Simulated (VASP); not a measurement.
# K (Im-3m) in VASP: a series of runs

The runs below take K through relaxation of cell and atoms, single point, with r2SCAN.

All numbers are computed with VASP 6.6.1; they aren't measurements. Logs are shortened: lines on timing, memory, paths and dates and some standing lists are left out, and cuts for length are marked.

### 1 The cell of the first run

It takes space group Im-3m (No. 229, cubic). The conventional cell has a = 5.220 Å, b = 5.220 Å, c = 5.220 Å, α = 90.00°, β = 90.00°, γ = 90.00°.

### 2 Relaxation of cell and atoms, r2SCAN

File POSCAR:

```
K
1.0
    2.6100000000      2.6100000000      2.6100000000
   -2.6100000000      2.6100000000      2.6100000000
   -2.6100000000     -2.6100000000      2.6100000000
K
1
Direct
    0.0000000000      0.0000000000      0.0000000000
```

File INCAR.step1:

```
SYSTEM = K
PREC = Accurate
ENCUT = 550
ISMEAR = 0
SIGMA = 0.1
LREAL = .False.
LASPH = .True.
NELM = 120
GGA = PE
ALGO = Normal
EDIFF = 1E-5
LWAVE = .True.
LCHARG = .False.
GGA_COMPAT = .False.
IBRION = 2
ISIF = 3
EDIFFG = -0.005
NELMIN = 4
NSW = 100
```

File INCAR.step2:

```
SYSTEM = K
PREC = Accurate
ENCUT = 550
EDIFF = 1E-7
ISMEAR = 0
SIGMA = 0.1
LREAL = .False.
LASPH = .True.
NELM = 120
ALGO = Normal
ISIF = 3
LWAVE = .False.
LCHARG = .False.
METAGGA = R2SCAN
LMIXTAU = .True.
IBRION = 2
NSW = 60
EDIFFG = -0.03
ISTART = 1
GGA_COMPAT = .False.
NELMIN = 4
```

File KPOINTS:

```
Automatic mesh
0
Gamma
  6 6 6
  0 0 0
```

Potentials or basis: VASP PAW PBE potentials, release 64 (K_sv).

Run with:

```bash
> cat potpaw_PBE.64/K_sv/POTCAR > POTCAR
> cp INCAR.step1 INCAR
> mpirun -np 1 vasp_std > vasp.out
> cp INCAR.step2 INCAR
> mpirun -np 1 vasp_std > vasp.out
```

OUTCAR:

```text
SYSTEM = K
   PREC = Accurate
   ENCUT = 550
   EDIFF = 1E-7
   ISMEAR = 0
   LREAL = .False.
   LASPH = .True.
   NELM = 120
   ISIF = 3
   METAGGA = R2SCAN
   IBRION = 2
   NSW = 60
   EDIFFG = -0.03
   ISTART = 1
   NELMIN = 4

 ion  position               nearest neighbor table
   1  0.000  0.000  0.000-

  LATTYP: Found a body centered cubic cell.
 ALAT       =     5.2200000000

  Lattice vectors:

 A1 = (   2.6100000000,  -2.6100000000,  -2.6100000000)
 A2 = (   2.6100000000,   2.6100000000,   2.6100000000)
 A3 = (  -2.6100000000,  -2.6100000000,   2.6100000000)

Analysis of symmetry for initial positions (statically):
=====================================================================
 Subroutine PRICEL returns:
 Original cell was already a primitive cell.

 Routine SETGRP: Setting up the symmetry group for a
 body centered cubic supercell.

 Subroutine GETGRP returns: Found 48 space group operations
 (whereof 48 operations were pure point group operations)
 out of a pool of 48 trial point group operations.

The static configuration has the point symmetry O_h .

Analysis of symmetry for dynamics (positions and initial velocities):
=====================================================================
 Subroutine PRICEL returns:
 Original cell was already a primitive cell.

 Routine SETGRP: Setting up the symmetry group for a
 body centered cubic supercell.

 Subroutine GETGRP returns: Found 48 space group operations
 (whereof 48 operations were pure point group operations)
 out of a pool of 48 trial point group operations.

The dynamic configuration has the point symmetry O_h .

 Subroutine INISYM returns: Found 48 space group operations
 (whereof 48 operations are pure point group operations),
 and found     1 'primitive' translations

----------------------------------------------------------------------------------------

                                     Primitive cell

  volume of cell :      71.1183

  direct lattice vectors                    reciprocal lattice vectors
     2.610000000  2.610000000  2.610000000     0.191570881  0.000000000  0.191570881
    -2.610000000  2.610000000  2.610000000    -0.191570881  0.191570881  0.000000000
    -2.610000000 -2.610000000  2.610000000     0.000000000 -0.191570881  0.191570881

  length of vectors
     4.520652608  4.520652608  4.520652608     0.270922138  0.270922138  0.270922138

  position of ions in fractional coordinates (direct lattice)
     0.000000000  0.000000000  0.000000000

  ion indices of the primitive-cell ions
   primitive index   ion index
                 1           1

----------------------------------------------------------------------------------------

 KPOINTS: Automatic mesh

Automatic generation of k-mesh.
 Grid dimensions read from file:
 generate k-points for:    6    6    6

 Generating k-lattice:

  Cartesian coordinates                     Fractional coordinates (reciprocal lattice)
     0.031928480  0.000000000  0.031928480     0.166666667  0.000000000  0.000000000
    -0.031928480  0.031928480  0.000000000     0.000000000  0.166666667  0.000000000
     0.000000000 -0.031928480  0.031928480     0.000000000  0.000000000  0.166666667

  Length of vectors
     0.045153690  0.045153690  0.045153690

  Shift w.r.t. Gamma in fractional coordinates (k-lattice)
     0.000000000  0.000000000  0.000000000

 Subroutine IBZKPT returns following result:
 ===========================================

 Found     16 irreducible k-points:

 Following reciprocal coordinates:
            Coordinates               Weight
  0.000000  0.000000  0.000000      1.000000
  0.166667  0.000000  0.000000     12.000000
  0.333333  0.000000  0.000000     12.000000
  0.500000  0.000000  0.000000      6.000000
  0.333333  0.166667  0.000000     24.000000
  0.500000  0.166667  0.000000     48.000000
[... 8 lines left out ...]
  0.500000  0.333333  0.333333     12.000000
  0.500000  0.500000  0.500000      1.000000
   k-points           NKPTS =     16   k-points in BZ     NKDIM =     16   number of bands    NBANDS=      8
   number of dos      NEDOS =    301   number of ions     NIONS =      1
   total plane-waves  NPLWV =  46656
   dimension x,y,z NGX =    36 NGY =   36 NGZ =   36
   dimension x,y,z NGXF=    72 NGYF=   72 NGZF=   72
   ions per type =               1
   NGX,Y,Z   is equivalent  to a cutoff of  13.24, 13.24, 13.24 a.u.
   NGXF,Y,Z  is equivalent  to a cutoff of  26.48, 26.48, 26.48 a.u.
 SYSTEM =  K
   PREC   = accura    normal or accurate (medium, high low for compatibility)
   ISTART =      1    job   : 0-new  1-cont  2-samecut
   ICHARG =      0    charge: 1-file 2-atom 10-const
   ISPIN  =      1    spin polarized calculation?
   LNONCOLLINEAR =      F non collinear calculations
   LSORBIT =      F    spin-orbit coupling
   LASPH  =      T    aspherical Exc in radial PAW
   ENCUT  =  550.0 eV  40.42 Ry    6.36 a.u.   8.64  8.64  8.64*2*pi/ulx,y,z
   NELM   =    120;   NELMIN=  4; NELMDL=  0     # of ELM steps
   EDIFF  = 0.1E-06   stopping-criterion for ELM
   LREAL  =      F    real-space projection
   EDIFFG = -.3E-01   stopping-criterion for IOM
   NSW    =     60    number of steps for IOM
   IBRION =      2    ionic relax: 0-MD 1-quasi-New 2-CG
   NFREE  =      1    steps in history (QN), initial steepest desc. (CG)
   ISIF   =      3    stress and relaxation
   ISYM   =      2    0-nonsym 1-usesym 2-fastsym
   POTIM  = 0.5000    time-step for ionic-motion
   TEBEG  =    0.0;   TEEND  =   0.0 temperature during run
   PSTRESS=    0.0 pullay stress
   NELECT =       9.0000    total number of electrons
   NUPDOWN=      -1.0000    fix difference up-down
   EMIN   =  10.00;   EMAX   =-10.00  energy-range for DOS
   EFERMI =   0.00;   METHOD = LEGACY
   ISMEAR =     0;   SIGMA  =   0.10  broadening in eV -4-tet -1-fermi 0-gaus
   EFERMI_NEDOS =   21; number of points for ismear=-14 and -15
   IALGO  =     38    algorithm
   IMIX   =      4    mixing-type and parameters
     AMIX     =   0.40;   BMIX     =  1.00
     AMIX_MAG =   1.60;   BMIX_MAG =  1.00
  volume/ion in A,a.u.               =      71.12       479.93
  Fermi-wavevector in a.u.,A,eV,Ry     =   0.821918  1.553200  9.191405  0.675549
  Thomas-Fermi vector in A             =   1.933162
   LORBIT       =      0    0 simple, 1 ext, 2 COOP (PROOUT), +10 PAW based schemes
   METAGGA = R2SCAN    functional components
   LHFCALC =     F    Hartree Fock is set to
   AEXX    =    0.0000 exact exchange contribution
   IVDW    =     0    specifies the selected vdW correction
   LEPSILON=     F    determine dielectric tensor
   LRPA    =     F    only Hartree local field effects (RPA)
 conjugate gradient relaxation of ions
 non-spin polarized calculation
 Gauss-broadening in eV      SIGMA  =   0.10
  energy-cutoff  :      550.00
  volume of cell :       71.12
 maximum number of plane-waves:      2098
 NGX is ok and might be reduce to    36

--------------------------------------- Ionic step        1  -------------------------------------------

 number of electron       9.0000000 magnetization

 Free energy of the ion-electron system (eV)
  ---------------------------------------------------
  ext. energy  EPLUGINS =         0.00000000
  ---------------------------------------------------
  free energy    TOTEN  =        -5.99121535 eV

  energy without entropy =       -5.97883080  energy(sigma->0) =       -5.98502307

 E-fermi :   0.0336     XC(G=0):  -5.9929

 val. band max:       -0.2584383572   @ k =   0.1667   0.5000   0.1667
 cond. band min:       0.0447589413   @ k =   0.5000   0.1667   0.0000
 fundamental gap:      0.3031972985
 Fermi energy:         0.0336348586

 k-point     1 :       0.0000    0.0000    0.0000
  band No.  band energies     occupation
      1     -33.6231      2.00000
      2     -16.2925      2.00000
      3     -16.2925      2.00000
      4     -16.2925      2.00000
      5      -2.3399      2.00000
      6       4.7989      0.00000
      7       4.7989      0.00000
      8       4.7989      0.00000

 k-point     2 :       0.1667    0.0000    0.0000
  band No.  band energies     occupation
      1     -33.6218      2.00000
      2     -16.3123      2.00000
      3     -16.2989      2.00000
      4     -16.2925      2.00000
      5      -1.9664      2.00000
      6       4.0606      0.00000
      7       4.3618      0.00000
      8       5.1000      0.00000
[... 209 lines left out ...]
 POSITION                                       TOTAL-FORCE (eV/Angst)
 -----------------------------------------------------------------------------------
     -5.25374      0.00000      5.25374         0.000000      0.000000      0.000000
 -----------------------------------------------------------------------------------
    total drift:                               -0.000000      0.000000      0.000000

  FREE ENERGIE OF THE ION-ELECTRON SYSTEM (eV)
  ---------------------------------------------------
  free  energy   TOTEN  =        -5.9934554111 eV

  energy  without entropy=       -5.9810707956  energy(sigma->0) =       -5.98726310

--------------------------------------- Ionic step        3  -------------------------------------------

 number of electron       9.0000001 magnetization

 Free energy of the ion-electron system (eV)
  ---------------------------------------------------
  ext. energy  EPLUGINS =         0.00000000
  ---------------------------------------------------
  free energy    TOTEN  =        -5.99610708 eV

  energy without entropy =       -5.98372222  energy(sigma->0) =       -5.98991465

 E-fermi :  -0.1214     XC(G=0):  -5.8176

 val. band max:       -0.4051491598   @ k =   0.1667   0.5000   0.1667
 cond. band min:      -0.1102979413   @ k =   0.5000   0.1667   0.0000
 fundamental gap:      0.2948512185
 Fermi energy:        -0.1214217332

 k-point     1 :       0.0000    0.0000    0.0000
  band No.  band energies     occupation
      1     -33.8200      2.00000
      2     -16.4936      2.00000
      3     -16.4936      2.00000
      4     -16.4936      2.00000
      5      -2.3949      2.00000
      6       4.5767      0.00000
      7       4.5767      0.00000
      8       4.5767      0.00000

 k-point     2 :       0.1667    0.0000    0.0000
  band No.  band energies     occupation
      1     -33.8191      2.00000
      2     -16.5091      2.00000
      3     -16.4987      2.00000
      4     -16.4936      2.00000
      5      -2.0404      2.00000
      6       3.8461      0.00000
      7       4.1537      0.00000
      8       4.8527      0.00000
[... 174 lines left out ...]
 POSITION                                       TOTAL-FORCE (eV/Angst)
 -----------------------------------------------------------------------------------
      0.00000      0.00000      0.00000        -0.000000      0.000000      0.000000
 -----------------------------------------------------------------------------------
    total drift:                                0.000000      0.000000      0.000000

  FREE ENERGIE OF THE ION-ELECTRON SYSTEM (eV)
  ---------------------------------------------------
  free  energy   TOTEN  =        -5.9961070756 eV

  energy  without entropy=       -5.9837222192  energy(sigma->0) =       -5.98991465

 reached required accuracy - stopping structural energy minimisation
```

It took 3.9 min on 1 thread of Intel Xeon (Emerald Rapids), shared host; peak memory 0.22 GiB.

Results:

- Free energy: -5.9961 eV
- Relaxed volume: 76.23 Å³/atom
- Relaxed cell: a = 4.626 Å, b = 4.626 Å, c = 4.626 Å, α = 70.53°, β = 109.47°, γ = 70.53°
- Space group after relaxing (to 0.1 Å): Im-3m (No. 229)
- Energy gained by relaxing: 4.9 meV/atom
- Ionic steps: 3
- Pressure after relaxing: 0.0 GPa
- Band gap on the k mesh: zero (an odd number of electrons rules out a gap without spin polarisation)

Step by step:
```csv
step,energy change (eV),largest force (eV/Å),pressure (GPa),volume (Å³)
1,0.0000,0.0000,0.30,71.12
2,-0.0022,0.0000,0.21,72.51
3,-0.0049,0.0000,0.02,76.23
```

Final structure:
```cif
data_structure
_symmetry_space_group_name_H-M 'P 1'
_symmetry_Int_Tables_number 1
_cell_length_a 4.6265
_cell_length_b 4.6265
_cell_length_c 4.6265
_cell_angle_alpha 70.529
_cell_angle_beta 109.471
_cell_angle_gamma 70.529
_cell_volume 76.23
loop_
_atom_site_label
_atom_site_type_symbol
_atom_site_fract_x
_atom_site_fract_y
_atom_site_fract_z
_atom_site_occupancy
K1 K 0.00000 0.00000 0.00000 1
```

Levels at points of the mesh, in eV from the Fermi level:
```tsv
k point	band 2	band 3	band 4	band 5	band 6	band 7
(0.00, 0.00, 0.00)	-16.37	-16.37	-16.37	-2.27	4.70	4.70
(0.50, 0.00, 0.00)	-16.43	-16.39	-16.37	0.55	0.60	3.46
(0.50, 0.50, 0.50)	-16.42	-16.42	-16.42	1.78	1.78	3.66
```

Caveat: the PAW data sets were made with another functional, which shifts forces and pressure a little.

### 3 Single point, r2SCAN

This run uses another cell than the first one, of 76.56 Å³/atom.

File POSCAR:

```
K
1.0
    2.6749977442      2.6749977442      2.6749977442
   -2.6749977442      2.6749977442      2.6749977442
   -2.6749977442     -2.6749977442      2.6749977442
K
1
Direct
    0.0000000000      0.0000000000      0.0000000000
```

File INCAR.step1:

```
PREC = Accurate ; ENCUT = 550
ISMEAR = 0 ; SIGMA = 0.1
LREAL = F ; LASPH = T
NELM = 120 ; NBANDS = 10
GGA = PE ; ALGO = Normal
EDIFF = 1E-5 ; LWAVE = T
LCHARG = F ; GGA_COMPAT = F
```

File INCAR.step2:

```
PREC = Accurate ; ENCUT = 550
EDIFF = 1E-6 ; ISMEAR = 0
SIGMA = 0.1 ; LREAL = F
LASPH = T ; NELM = 120
ALGO = Normal ; ISIF = 2
LWAVE = F ; LCHARG = F
METAGGA = R2SCAN ; LMIXTAU = T
NBANDS = 10 ; ISTART = 1
GGA_COMPAT = F
```

File KPOINTS:

```
Automatic mesh
0
Gamma
  6 6 6
```

Potentials or basis: VASP PAW PBE potentials, release 64 (K_sv).

Run with:

```bash
> cat potpaw_PBE.64/K_sv/POTCAR > POTCAR
> cp INCAR.step1 INCAR
> mpirun -np 1 vasp_std > vasp.out
> cp INCAR.step2 INCAR
> mpirun -np 1 vasp_std > vasp.out
```

Run time: 64 s. Hardware: 1 thread of Intel Xeon 8481C, shared host; peak memory 0.21 GiB.

The run converged. Its results:

```yaml
Free_energy: -5.9970 eV
Pressure: 0.0 GPa
Band_gap_on_the_k_mesh: zero (an odd number of electrons rules out a gap without spin polarisation)
```

Levels at points of the mesh, in eV from the Fermi level:
```
           k point  band 2  band 3  band 4  band 5  band 6  band 7
(0.00, 0.00, 0.00)  -16.38  -16.38  -16.38   -2.27    4.69    4.69
(0.50, 0.00, 0.00)  -16.44  -16.40  -16.38    0.55    0.60    3.45
(0.50, 0.50, 0.50)  -16.42  -16.42  -16.42    1.78    1.78    3.64
```

Caveat: the PAW data sets were made with another functional, which shifts forces and pressure a little.

The gap in the log of VASP goes by the Fermi energy; the results here count the filled bands.